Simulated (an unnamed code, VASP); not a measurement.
**Two plane-wave programs on MgO**

```
CELL_PARAMETERS angstrom
2.98199 0.00000 0.00000
-1.49100 2.58248 0.00000
0.00000 0.00000 10.07771
ATOMIC_POSITIONS crystal
Mg 0.66667 0.33333 0.87805
Mg 0.33333 0.66667 0.12195
Mg 0.33333 0.66667 0.37805
Mg 0.66667 0.33333 0.62195
O 0.00000 0.00000 0.00000
O 0.00000 0.00000 0.50000
O 0.66667 0.33333 0.25000
O 0.33333 0.66667 0.75000
```

Alike in both runs: task relaxation of cell and atoms; functional PBE; k mesh 12 × 12 × 4; occupations gaussian, width 0.02 eV; no spin polarisation.

|  | VASP | unnamed code |
| --- | --- | --- |
| version | VASP 6.6.1 | unnamed code |
| potentials or method | VASP PAW PBE potentials, release 64 (Mg, O) | scalar-relativistic, plane waves, PAW |
| plane-wave cutoff (eV) | 600 | 420 |
| valence electrons in the cell | 32 | 64 |

```csv
,VASP,unnamed code,unnamed code less VASP
"gap on the k mesh at the Fermi level, each at its own relaxed structure (eV)",4.21,4.17,-0.041
relaxed volume (Å³/atom),9.64,9.70,+0.060
relaxed length of the cell vector where the two differ most in proportion (Å),2.976,2.982,+0.0061
```

VASP's potentials hold 32 valence electrons a cell and the unnamed code's 64, so a difference there can come from the potentials and not from the codes.

Cost of the runs:

- unnamed code: 5.3 s of wall time on 4 threads of an Arm Neoverse V1, started by `dft run input.yaml --threads 4 --pin off --max-ram 8192MiB --backend cpu --events-out ev --progress --plain --runs-dir out`.

Each run was timed once on a host shared with other jobs, which can slow it. The unnamed code's time covers its whole relaxation, of 2 steps. The unnamed code was a development build. These times show the scale of the cost.
